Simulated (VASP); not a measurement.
# InAs (F-43m) in VASP: a series of runs

Runs on InAs. Level: PBEsol+D3(BJ). Tasks: relaxation of cell and atoms.

Program: VASP 6.6.1. These are calculated values, not measurements. Logs are shortened: lines on timing, memory, paths and dates and some standing lists are left out, and cuts for length are marked.

## 1. The cell of the first run

It takes space group F-43m (No. 216, cubic). The conventional cell has a = 5.936 Å, b = 5.936 Å, c = 5.936 Å, α = 90.00°, β = 90.00°, γ = 90.00°. In (site symmetry -43m) has 4 As at 2.57 Å within 3.4 Å. Within 3.4 Å of As (site symmetry -43m) lie 4 In at 2.57 Å.

## 2. Relaxation of cell and atoms, PBEsol+D3(BJ), target pressure 1e-06 GPa, at which the enthalpy is minimised

Contents of INCAR:

```
SYSTEM = InAs
ALGO = Normal ; EDIFF = 1E-7
EDIFFG = -0.004 ; ENCUT = 500
GGA = PS ; GGA_COMPAT = .FALSE.
IBRION = 2 ; ISIF = 3
ISMEAR = 0 ; IVDW = 12
LASPH = .TRUE. ; LCHARG = .FALSE.
LREAL = .FALSE. ; LWAVE = .FALSE.
NELM = 120 ; NELMIN = 4
NSW = 70 ; PREC = Accurate
PSTRESS = 9.999999999999999e-06 ; SIGMA = 0.1
```

Contents of KPOINTS:

```
k-points
0
G
  10 10 10
  0 0 0
```

Contents of POSCAR:

```
InAs
1.0
    0.0000000000      2.9679912659      2.9679912659
    2.9679912659      0.0000000000      2.9679912659
    2.9679912659      2.9679912659      0.0000000000
In As
1 1
Direct
    0.0000000000      0.0000000000      0.0000000000
    0.2500000000      0.2500000000      0.2500000000
```

Potentials or basis: VASP PAW PBE potentials, release 64 (In_d, As).

Launch:

```sh
> cat potpaw_PBE.64/In_d/POTCAR potpaw_PBE.64/As/POTCAR > POTCAR
> mpirun -np 1 vasp_std > vasp.out
```

OUTCAR:

```text
SYSTEM = InAs
   EDIFF = 1E-7
   EDIFFG = -0.004
   ENCUT = 500
   GGA = PS
   IBRION = 2
   ISIF = 3
   ISMEAR = 0
   IVDW = 12
   LASPH = .TRUE.
   LREAL = .FALSE.
   NELM = 120
   NELMIN = 4
   NSW = 70
   PREC = Accurate
   PSTRESS = 9.999999999999999e-06
 IVDW          = 12

 ion  position               nearest neighbor table
   1  0.000  0.000  0.000-   2 2.57   2 2.57   2 2.57   2 2.57
   2  0.250  0.250  0.250-   1 2.57   1 2.57   1 2.57   1 2.57

  LATTYP: Found a face centered cubic cell.
 ALAT       =     5.9359825318

  Lattice vectors:

 A1 = (   0.0000000000,   2.9679912659,   2.9679912659)
 A2 = (   2.9679912659,   0.0000000000,   2.9679912659)
 A3 = (   2.9679912659,   2.9679912659,   0.0000000000)

Analysis of symmetry for initial positions (statically):
=====================================================================
 Subroutine PRICEL returns:
 Original cell was already a primitive cell.

 Routine SETGRP: Setting up the symmetry group for a
 face centered cubic supercell.

 Subroutine GETGRP returns: Found 24 space group operations
 (whereof 24 operations were pure point group operations)
 out of a pool of 48 trial point group operations.

The static configuration has the point symmetry T_d .

Analysis of symmetry for dynamics (positions and initial velocities):
=====================================================================
 Subroutine PRICEL returns:
 Original cell was already a primitive cell.

 Routine SETGRP: Setting up the symmetry group for a
 face centered cubic supercell.

 Subroutine GETGRP returns: Found 24 space group operations
 (whereof 24 operations were pure point group operations)
 out of a pool of 48 trial point group operations.

The dynamic configuration has the point symmetry T_d .

 Subroutine INISYM returns: Found 24 space group operations
 (whereof 24 operations are pure point group operations),
 and found     1 'primitive' translations

----------------------------------------------------------------------------------------

                                     Primitive cell

  volume of cell :      52.2899

  direct lattice vectors                    reciprocal lattice vectors
     0.000000000  2.967991266  2.967991266    -0.168464108  0.168464108  0.168464108
     2.967991266  0.000000000  2.967991266     0.168464108 -0.168464108  0.168464108
     2.967991266  2.967991266  0.000000000     0.168464108  0.168464108 -0.168464108

  length of vectors
     4.197373501  4.197373501  4.197373501     0.291788394  0.291788394  0.291788394

  position of ions in fractional coordinates (direct lattice)
     0.000000000  0.000000000  0.000000000
     0.250000000  0.250000000  0.250000000

  ion indices of the primitive-cell ions
   primitive index   ion index
                 1           1
                 2           2

----------------------------------------------------------------------------------------

 KPOINTS: k-points

Automatic generation of k-mesh.
 Grid dimensions read from file:
 generate k-points for:   10   10   10

 Generating k-lattice:

  Cartesian coordinates                     Fractional coordinates (reciprocal lattice)
    -0.016846411  0.016846411  0.016846411     0.100000000  0.000000000  0.000000000
     0.016846411 -0.016846411  0.016846411     0.000000000  0.100000000  0.000000000
     0.016846411  0.016846411 -0.016846411     0.000000000  0.000000000  0.100000000

  Length of vectors
     0.029178839  0.029178839  0.029178839

  Shift w.r.t. Gamma in fractional coordinates (k-lattice)
     0.000000000  0.000000000  0.000000000

 Subroutine IBZKPT returns following result:
 ===========================================

 Found     47 irreducible k-points:

 Following reciprocal coordinates:
            Coordinates               Weight
  0.000000  0.000000  0.000000      1.000000
  0.100000  0.000000  0.000000      8.000000
  0.200000  0.000000  0.000000      8.000000
  0.300000  0.000000  0.000000      8.000000
  0.400000  0.000000  0.000000      8.000000
  0.500000  0.000000  0.000000      4.000000
[... 16 lines left out ...]
  0.300000  0.300000  0.000000      6.000000
  0.400000  0.300000  0.000000     24.000000
 [... further k-points ...]
   k-points           NKPTS =     47   k-points in BZ     NKDIM =     47   number of bands    NBANDS=     13
   number of dos      NEDOS =    301   number of ions     NIONS =      2
   total plane-waves  NPLWV =  32768
   dimension x,y,z NGX =    32 NGY =   32 NGZ =   32
   dimension x,y,z NGXF=    64 NGYF=   64 NGZF=   64
   ions per type =               1   1
   NGX,Y,Z   is equivalent  to a cutoff of  12.67, 12.67, 12.67 a.u.
   NGXF,Y,Z  is equivalent  to a cutoff of  25.35, 25.35, 25.35 a.u.
 SYSTEM =  InAs
   PREC   = accura    normal or accurate (medium, high low for compatibility)
   ISTART =      0    job   : 0-new  1-cont  2-samecut
   ICHARG =      2    charge: 1-file 2-atom 10-const
   ISPIN  =      1    spin polarized calculation?
   LNONCOLLINEAR =      F non collinear calculations
   LSORBIT =      F    spin-orbit coupling
   LASPH  =      T    aspherical Exc in radial PAW
   ENCUT  =  500.0 eV  36.75 Ry    6.06 a.u.   7.65  7.65  7.65*2*pi/ulx,y,z
   NELM   =    120;   NELMIN=  4; NELMDL= -5     # of ELM steps
   EDIFF  = 0.1E-06   stopping-criterion for ELM
   LREAL  =      F    real-space projection
   EDIFFG = -.4E-02   stopping-criterion for IOM
   NSW    =     70    number of steps for IOM
   IBRION =      2    ionic relax: 0-MD 1-quasi-New 2-CG
   NFREE  =      1    steps in history (QN), initial steepest desc. (CG)
   ISIF   =      3    stress and relaxation
   ISYM   =      2    0-nonsym 1-usesym 2-fastsym
   POTIM  = 0.5000    time-step for ionic-motion
   TEBEG  =    0.0;   TEEND  =   0.0 temperature during run
   PSTRESS=    0.0 pullay stress
   NELECT =      18.0000    total number of electrons
   NUPDOWN=      -1.0000    fix difference up-down
   EMIN   =  10.00;   EMAX   =-10.00  energy-range for DOS
   EFERMI =   0.00;   METHOD = LEGACY
   ISMEAR =     0;   SIGMA  =   0.10  broadening in eV -4-tet -1-fermi 0-gaus
   EFERMI_NEDOS =   21; number of points for ismear=-14 and -15
   IALGO  =     38    algorithm
   IMIX   =      4    mixing-type and parameters
     AMIX     =   0.40;   BMIX     =  1.00
     AMIX_MAG =   1.60;   BMIX_MAG =  1.00
  volume/ion in A,a.u.               =      26.14       176.43
  Fermi-wavevector in a.u.,A,eV,Ry     =   1.147342  2.168163 17.910636  1.316395
  Thomas-Fermi vector in A             =   2.284023
   LORBIT       =      0    0 simple, 1 ext, 2 COOP (PROOUT), +10 PAW based schemes
   GGA     = PS    functional components
   LHFCALC =     F    Hartree Fock is set to
   AEXX    =    0.0000 exact exchange contribution
   IVDW    =    12    specifies the selected vdW correction
   LEPSILON=     F    determine dielectric tensor
   LRPA    =     F    only Hartree local field effects (RPA)
 conjugate gradient relaxation of ions
 non-spin polarized calculation
 Gauss-broadening in eV      SIGMA  =   0.10
  energy-cutoff  :      500.00
  volume of cell :       52.29
 maximum number of plane-waves:      1363
   NGX = 15   NGY = 15   NGZ = 15

--------------------------------------- Ionic step        1  -------------------------------------------

 number of electron      18.0000007 magnetization

 Free energy of the ion-electron system (eV)
  ---------------------------------------------------
  ext. energy  EPLUGINS =         0.00000000
  ---------------------------------------------------
  free energy    TOTEN  =        -8.42651217 eV

  energy without entropy =       -8.42631148  energy(sigma->0) =       -8.42641182

------------------------ aborting loop because EDIFF is reached ----------------------------------------

 Edisp (eV)   -0.66696

 E8    (eV) :    -0.4586

  FORCE on cell =-STRESS in cart. coord.  units (eV):
  Direction    XX          YY          ZZ          XY          YZ          ZX
  --------------------------------------------------------------------------------------
  -------------------------------------------------------------------------------------
  Total       1.02084     1.02084     1.02084     0.00000    -0.00000    -0.00000
  in kB      31.27878    31.27878    31.27878     0.00000    -0.00000    -0.00000
  external pressure =       31.28 kB  Pullay stress =        0.00 kB
[... 23 lines left out ...]
  enthalpy is  TOTEN    =        -9.0934685025 eV   P V=        0.0000003264

--------------------------------------- Ionic step        2  -------------------------------------------

 number of electron      17.9999991 magnetization

 E-fermi :   4.2413     XC(G=0):  -9.2085

 val. band max:        4.1987775746   @ k =   0.0000   0.0000   0.0000
 cond. band min:       5.0362231851   @ k =   0.5000   0.0000   0.0000
 fundamental gap:      0.8374456105
 Fermi energy:         4.2412647295

 k-point     1 :       0.0000    0.0000    0.0000
  band No.  band energies     occupation
      1     -10.0985      2.00000
      2     -10.0985      2.00000
      3     -10.0985      2.00000
      4      -9.9776      2.00000
      5      -9.9776      2.00000
      6      -7.5799      2.00000
      7       3.8286      2.00000
      8       4.1988      1.45207
      9       4.1988      1.45207
     10       4.1988      1.45207
     11       8.0475      0.00000
     12       8.0475      0.00000
     13       8.0475      0.00000
[... 407 lines left out ...]
  enthalpy is  TOTEN    =        -9.1094697717 eV   P V=        0.0000003511

--------------------------------------- Ionic step        3  -------------------------------------------

 number of electron      17.9999992 magnetization

 Free energy of the ion-electron system (eV)
  ---------------------------------------------------
  ext. energy  EPLUGINS =         0.00000000
  ---------------------------------------------------
  free energy    TOTEN  =        -8.47958261 eV

  energy without entropy =       -8.47937829  energy(sigma->0) =       -8.47948045

 E-fermi :   4.5077     XC(G=0):  -9.3244

 val. band max:        4.4670757061   @ k =   0.0000   0.0000   0.0000
 cond. band min:       5.3609030996   @ k =   0.5000   0.0000   0.0000
 fundamental gap:      0.8938273936
 Fermi energy:         4.5076870374

 k-point     1 :       0.0000    0.0000    0.0000
  band No.  band energies     occupation
      1      -9.8856      2.00000
      2      -9.8856      2.00000
      3      -9.8856      2.00000
      4      -9.7536      2.00000
      5      -9.7536      2.00000
      6      -7.4839      2.00000
      7       4.2312      1.99991
      8       4.4671      1.43426
      9       4.4671      1.43426
     10       4.4671      1.43426
     11       8.3266      0.00000
     12       8.3266      0.00000
     13       8.3266      0.00000
[... 401 lines left out ...]
  FREE ENERGIE OF THE ION-ELECTRON SYSTEM (eV)
  ---------------------------------------------------
  free  energy   TOTEN  =        -9.1166270315 eV

  energy  without entropy=       -9.1164227109  energy(sigma->0) =       -9.11652487

  enthalpy is  TOTEN    =        -9.1166266897 eV   P V=        0.0000003419

 reached required accuracy - stopping structural energy minimisation
```

It took 59 s on 1 thread of Intel Xeon 8481C, shared host; peak memory 0.21 GiB.

Results:

```
Free energy                                                : -9.1166 eV
Relaxed volume                                             : 27.39 Å³/atom
Relaxed cell                                               : a = 4.263 Å, b = 4.263 Å, c = 4.263 Å, α = 60.00°, β = 60.00°, γ = 60.00°
Space group after relaxing (to 0.1 Å)                      : F-43m (No. 216)
Energy change on relaxing (the run minimises the enthalpy) : -11.6 meV/atom
Ionic steps                                                : 3
Pressure after relaxing                                    : 0.0 GPa
Band gap on the k mesh                                     : zero (filled and empty bands touch)
Dispersion energy per atom                                 : -0.319 eV
```

Step by step:
```
step  energy change (eV)  largest force (eV/Å)  pressure (GPa)  volume (Å³)
   1              0.0000                0.0000            3.13        52.29
   2             -0.0160                0.0000           -1.52        56.25
   3             -0.0232                0.0000            0.00        54.77
```

Final structure:
```yaml
crystal:
  lattice:
    - [0.00000, 3.01421, 3.01421]
    - [3.01421, 0.00000, 3.01421]
    - [3.01421, 3.01421, 0.00000]
  atoms:
    - { symbol: In, position: [0.00000, 0.00000, 0.00000] }
    - { symbol: As, position: [0.25000, 0.25000, 0.25000] }
```

Caveat: the cell is relaxed towards a set pressure, so the run minimises the enthalpy, not the energy; semilocal functionals underestimate gaps, and a narrow one can read as zero; the PAW data sets were made with another functional, which shifts forces and pressure a little; spin-orbit coupling is left out, which moves the levels of the heavy elements. Zero-point motion and thermal expansion aren't in these numbers.

## 3. Relaxation of cell and atoms, PBEsol+D3(BJ), target pressure 7.5 GPa, at which the enthalpy is minimised

This run uses another cell than the first one, of 24.77 Å³/atom.

Contents of INCAR:

```
PREC     = Accurate       # precision mode
ENCUT    = 500            # plane-wave cutoff, eV
EDIFF    = 1E-7           # SCF threshold, eV
ISMEAR   = 0              # smearing method
SIGMA    = 0.01           # smearing width, eV
LREAL    = False          # projectors in reciprocal space
LASPH    = True           # aspherical terms in the spheres
NELM     = 120            # most SCF steps
ALGO     = Normal         # electronic algorithm
ISIF     = 3              # what is computed and relaxed
LWAVE    = False          # write WAVECAR
LCHARG   = False          # write CHGCAR
GGA      = PS             # functional
IVDW     = 12             # dispersion correction
IBRION   = 2              # ionic algorithm
NSW      = 70             # ionic steps
EDIFFG   = -0.004         # ionic threshold
PSTRESS  = 75.0         
GGA_COMPAT= False        
NELMIN   = 4
```

Contents of KPOINTS:

```
regular mesh
0
Gamma
  10 10 10
```

Contents of POSCAR:

```
InAs
1.0
    0.0000000000      2.9150470971      2.9150470971
    2.9150470971      0.0000000000      2.9150470971
    2.9150470971      2.9150470971      0.0000000000
In As
1 1
Direct
    0.0000000000      0.0000000000      0.0000000000
    0.2500000000      0.2500000000      0.2500000000
```

Potentials or basis: VASP PAW PBE potentials, release 64 (In_d, As).

Launch:

```sh
> cat potpaw_PBE.64/In_d/POTCAR potpaw_PBE.64/As/POTCAR > POTCAR
> mpirun -np 1 vasp_std > vasp.out
```

OUTCAR:

```text
PREC = Accurate
   ENCUT = 500
   EDIFF = 1E-7
   ISMEAR = 0
   LREAL = False
   LASPH = True
   NELM = 120
   ISIF = 3
   GGA = PS
   IVDW = 12
   IBRION = 2
   NSW = 70
   EDIFFG = -0.004
   PSTRESS = 75.0
   NELMIN = 4
 IVDW          = 12

 ion  position               nearest neighbor table
   1  0.000  0.000  0.000-   2 2.52   2 2.52   2 2.52   2 2.52
   2  0.250  0.250  0.250-   1 2.52   1 2.52   1 2.52   1 2.52

  LATTYP: Found a face centered cubic cell.
 ALAT       =     5.8300941942

  Lattice vectors:

 A1 = (   0.0000000000,   2.9150470971,   2.9150470971)
 A2 = (   2.9150470971,   0.0000000000,   2.9150470971)
 A3 = (   2.9150470971,   2.9150470971,   0.0000000000)

Analysis of symmetry for initial positions (statically):
=====================================================================
 Subroutine PRICEL returns:
 Original cell was already a primitive cell.

 Routine SETGRP: Setting up the symmetry group for a
 face centered cubic supercell.

 Subroutine GETGRP returns: Found 24 space group operations
 (whereof 24 operations were pure point group operations)
 out of a pool of 48 trial point group operations.

The static configuration has the point symmetry T_d .

Analysis of symmetry for dynamics (positions and initial velocities):
[... 153 lines left out ...]

 Free energy of the ion-electron system (eV)
  ---------------------------------------------------
  ext. energy  EPLUGINS =         0.00000000
  ---------------------------------------------------
  free energy    TOTEN  =        -8.29855415 eV

  energy without entropy =       -8.29855415  energy(sigma->0) =       -8.29855415

------------------------ aborting loop because EDIFF is reached ----------------------------------------

 Edisp (eV)   -0.70357

 E8    (eV) :    -0.4835
[... 75 lines left out ...]
--------------------------------------- Ionic step        3  -------------------------------------------

 number of electron      18.0000012 magnetization

 Free energy of the ion-electron system (eV)
  ---------------------------------------------------
  ext. energy  EPLUGINS =         0.00000000
  ---------------------------------------------------
  free energy    TOTEN  =        -8.30378246 eV

  energy without entropy =       -8.30378246  energy(sigma->0) =       -8.30378246

 E-fermi :   5.6498     XC(G=0):  -9.7630

 val. band max:        5.5410664985   @ k =   0.0000   0.0000   0.0000
 cond. band min:       5.8057427314   @ k =   0.0000   0.0000   0.0000
 fundamental gap:      0.2646762329
 Fermi energy:         5.6497905409

 k-point     1 :       0.0000    0.0000    0.0000
  band No.  band energies     occupation
      1      -9.0699      2.00000
      2      -9.0699      2.00000
      3      -9.0699      2.00000
      4      -8.8892      2.00000
      5      -8.8892      2.00000
      6      -7.1146      2.00000
      7       5.5411      2.00000
      8       5.5411      2.00000
      9       5.5411      2.00000
     10       5.8057      0.00000
     11       9.4231      0.00000
     12       9.4231      0.00000
     13       9.4231      0.00000
[... 354 lines left out ...]
  band No.  band energies     occupation
      1      -9.2940      2.00000
      2      -8.9817      2.00000
      3      -8.9776      2.00000
      4      -8.9326      2.00000
      5      -8.8644      2.00000
      6      -5.3187      2.00000
      7       0.2188      2.00000
      8       2.9377      2.00000
      9       3.2531      2.00000
     10       7.3657      0.00000
     11       8.3581      0.00000
     12      12.5070      0.00000
     13      13.3029      0.00000

 [... further k-points ...]

------------------------ aborting loop because EDIFF is reached ----------------------------------------

 Edisp (eV)   -0.70237

 E8    (eV) :    -0.4827
[... 29 lines left out ...]
  energy  without entropy=       -9.0061546363  energy(sigma->0) =       -9.00615464

  enthalpy is  TOTEN    =        -6.6830786172 eV   P V=        2.3230760191

 reached required accuracy - stopping structural energy minimisation
```

Wall time 81 s (1 thread of Intel Xeon (Emerald Rapids), shared host); peak memory 0.2 GiB.

Results:

| Property | Result |
| --- | --- |
| Free energy | -9.0062 eV |
| Relaxed volume | 24.81 Å³/atom |
| Relaxed cell | a = 4.125 Å, b = 4.125 Å, c = 4.125 Å, α = 60.00°, β = 60.00°, γ = 60.00° |
| Space group after relaxing (to 0.1 Å) | F-43m (No. 216) |
| Energy change on relaxing (the run minimises the enthalpy) | -2.0 meV/atom |
| Ionic steps | 3 |
| Pressure after relaxing | 7.5 GPa |
| Band gap on the k mesh | 0.26 eV |
| Dispersion energy per atom | -0.351 eV |

Step by step:
```csv
step,energy change (eV),largest force (eV/Å),pressure (GPa),volume (Å³)
1,0.0000,0.0000,7.67,49.54
2,-0.0089,0.0000,7.32,49.73
3,-0.0040,0.0000,7.50,49.63
```

Final structure:
```
In As
1.0
     0.00000    2.91672    2.91672
     2.91672    0.00000    2.91672
     2.91672    2.91672    0.00000
In As
1 1
Direct
  0.00000 0.00000 0.00000
  0.25000 0.25000 0.25000
```

Caveat: the cell is relaxed towards a set pressure, so the run minimises the enthalpy, not the energy; semilocal functionals underestimate gaps, and a narrow one can read as zero; the PAW data sets were made with another functional, which shifts forces and pressure a little; spin-orbit coupling is left out, which moves the levels of the heavy elements.

The gap in the log of VASP goes by the Fermi energy; the results here count the filled bands.